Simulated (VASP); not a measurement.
Here is a VASP 6.6.1 calculation.

The input INCAR:

```
  PREC = Accurate
  ENCUT = 500
  EDIFF = 1E-6
  ISMEAR = 0
  SIGMA = 0.05
  LREAL = F
  LASPH = T
  NELM = 120
  ALGO = Normal
  ISIF = 2
  LWAVE = F
  LCHARG = T
  GGA = PS
  LELF = T
  LVHAR = T
  NBANDS = 15
  GGA_COMPAT = F
```

The input KPOINTS:

```
Automatic mesh
0
Gamma
  4 4 4
```

Contents of POSCAR:

```
RaTe
1.0
    5.3321308566      0.0000000000      0.0000000000
   -2.6660654283      4.6177607781      0.0000000000
    0.0000000000      0.0000000000      4.7454005702
Ra Te
1 1
Direct
    0.0000000000      0.0000000000      0.0000000000
    0.6666666667      0.3333333333      0.5000000000
```

Potentials or basis: VASP PAW PBE potentials, release 64 (Ra_sv, Te).

Run with:

```bash
$ cat potpaw_PBE.64/Ra_sv/POTCAR potpaw_PBE.64/Te/POTCAR > POTCAR
$ mpirun -np 1 vasp_std > vasp.out
```

Problem. Predict the band gap on the k mesh.

Solution. 1.13 eV.

Problem. Predict the pressure.

Solution. -4.1 GPa.

Caveat: the cell stands under tension; the PAW data sets were made with another functional, which shifts forces and pressure a little; spin-orbit coupling is left out, which moves the levels of the heavy elements.

Time and hardware: the PBEsol single point behind this (2 atoms in its input) took 37 s of wall time on one MPI rank of Intel Xeon 8259CL. The host was shared with other jobs, which can slow a run.
